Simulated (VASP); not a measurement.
Write the native input for VASP 6.6.1 that does the following.

```
Task                   : single point
Functional             : PBE
Potentials or basis    : VASP PAW PBE potentials, release 64 (Li_sv, Br)
Cutoff                 : 750 eV
k mesh                 : 8 × 8 × 8
Occupations            : gaussian, width 0.05 eV
Spin                   : no spin polarisation
Dipole correction      : no
Further INCAR settings : ALGO = Normal; EDIFF = 1e-06; NBANDS = 12
```

The structure of LiBr lies in POSCAR:

```
LiBr
1.0
    0.0000000000      2.8034982503      2.7552808357
    2.8034982503      0.0000000000      2.7552808357
    2.8034982503      2.8034982503      0.0000000000
Li Br
1 1
Direct
    0.0000000000      0.0000000000      0.0000000000
    0.5000000000      0.5000000000      0.5000000000
```

This cell differs from its parent crystal: normal strain along x +0.0175, normal strain along y +0.0175.

These files were run (other wordings do the same):

INCAR

```
  PREC = Accurate
  ENCUT = 750
  EDIFF = 1E-6
  ISMEAR = 0
  SIGMA = 0.05
  LREAL = False
  LASPH = True
  NELM = 120
  ALGO = Normal
  ISIF = 2
  LWAVE = False
  LCHARG = True
  GGA = PE
  LELF = True
  LVHAR = True
  NBANDS = 12
  GGA_COMPAT = False
```

KPOINTS

```
regular mesh
0
Gamma
  8 8 8
```

Potentials or basis: VASP PAW PBE potentials, release 64 (Li_sv, Br).

Command:

```bash
$ cat potpaw_PBE.64/Li_sv/POTCAR potpaw_PBE.64/Br/POTCAR > POTCAR
$ mpirun -np 1 vasp_std > vasp.out
```

Results of the run:

| Property | Result |
| --- | --- |
| Pressure | -0.9 GPa |
| Band gap on the k mesh | 4.76 eV |

Caveat: the cell differs from its parent crystal (normal strain along x +0.0175, normal strain along y +0.0175).

It took 30 s on 1 thread of Intel(R) Xeon(R) Platinum 8488C (Sapphire Rapids) (shared host), peak memory 0.23 GiB.
